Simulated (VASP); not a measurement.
## Sb: single point with PBE-based screened hybrid with 5 % exact exchange

The system is Sb.

```
Sb
1.0
     2.15420    1.24373    3.75800
    -2.15420    1.24373    3.75800
     0.00000   -2.48746    3.75800
Sb
2
Direct
  0.76651 0.76651 0.76651
  0.23349 0.23349 0.23349
```

| Quantity | Value |
| --- | --- |
| Program | VASP 6.6.1 |
| Task | single point |
| Functional | PBE-based screened hybrid with 5 % exact exchange |
| Potentials or basis | VASP PAW PBE potentials, release 64 (Sb) |
| Cutoff | 520 eV |
| k mesh | 4 × 4 × 4 |
| Occupations | fermi-dirac, width 0.05 eV |
| Spin | no spin polarisation |

* Pressure: 2.3 GPa
* Largest force: 0.099 eV/Å

Forces in eV/Å, atoms in the order of the input:
```
Sb   0.000  0.000  0.099
Sb   0.000  0.000 -0.099
```

Stress tensor (GPa, compression positive):
```
2.68 0.00 0.00
0.00 2.68 0.00
0.00 0.00 1.45
```

Levels at points of the mesh, in eV from the Fermi level:
| k point | band 2 | band 3 | band 4 | band 5 | band 6 | band 7 | band 8 | band 9 |
| --- | --- | --- | --- | --- | --- | --- | --- | --- |
| (0.00, 0.00, 0.00) | -4.64 | -1.90 | -1.62 | -1.62 | 2.40 | 3.03 | 3.03 | 5.41 |
| (0.50, 0.00, 0.00) | -9.62 | -1.76 | -1.65 | -0.08 | 0.07 | 0.47 | 0.77 | 7.94 |
| (0.50, 0.50, 0.00) | -7.94 | -5.35 | -3.63 | -3.53 | 1.82 | 5.32 | 5.90 | 7.36 |
| (0.50, 0.50, 0.50) | -8.97 | -1.12 | -1.12 | -0.19 | 0.40 | 0.40 | 1.38 | 7.37 |

Run time: 17 min on 1 thread of Intel(R) Xeon(R) Platinum 8375C CPU @ 2.90GHz (Ice Lake), with other jobs on the host, peak memory 0.3 GiB.

Caveat: the k points lie up to 0.44 Å⁻¹ apart; the PAW data sets were made with another functional, which shifts forces and pressure a little; spin-orbit coupling is left out, which moves the levels of the heavy elements.
